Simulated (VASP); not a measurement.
KCdCO3F, 7 atoms in the cell. It takes space group P-6m2 (No. 187, hexagonal). Conventional cell: a = 5.134 Å, b = 5.134 Å, c = 4.487 Å, α = 90.00°, β = 90.00°, γ = 120.00°. Within 3.8 Å of K (site symmetry -6m2) lie 6 O at 2.80 Å and 3 F at 2.96 Å and 6 Cd at 3.72 Å and 6 C at 3.72 Å. Cd (site symmetry -6m2) has 2 F at 2.24 Å and 6 O at 2.57 Å and 3 C at 2.96 Å within 3.0 Å. Within 1.7 Å of C (site symmetry -6m2) lie 3 O at 1.29 Å. Within 1.7 Å of O (site symmetry mm2) lie 1 C at 1.29 Å. Within 3.0 Å of F (site symmetry -6m2) lie 2 Cd at 2.24 Å and 3 K at 2.96 Å. 

```yaml
Program: VASP 6.6.1
Task: single point
Functional: PBE
Potentials_or_basis: VASP PAW PBE potentials, release 64 (K_sv, Cd_sv_GW, C, O, F)
Cutoff: 700 eV
k_mesh: 6 × 6 × 6
Occupations: gaussian, width 0.02 eV
Spin: no spin polarisation
Dipole_correction: no
Further_INCAR_settings: ALGO = Normal; EDIFF = 1e-06; NBANDS = 38
```

Potentials or basis: VASP PAW PBE potentials, release 64 (K_sv, Cd_sv_GW, C, O, F).

Launch:

```sh
$ cat potpaw_PBE.64/K_sv/POTCAR potpaw_PBE.64/Cd_sv_GW/POTCAR potpaw_PBE.64/C/POTCAR potpaw_PBE.64/O/POTCAR potpaw_PBE.64/F/POTCAR > POTCAR
$ mpirun -np 1 vasp_std > vasp.out
```

Hardware: 1 thread of Intel(R) Xeon(R) Platinum 8375C CPU @ 2.90GHz (Ice Lake), with other jobs on the host.

How long does it take, and how much memory?

Wall time 4 min on 1 thread of Intel(R) Xeon(R) Platinum 8375C CPU @ 2.90GHz (Ice Lake), on a shared host, peak memory 0.43 GiB. Counts: scf iterations 15, k points 28.
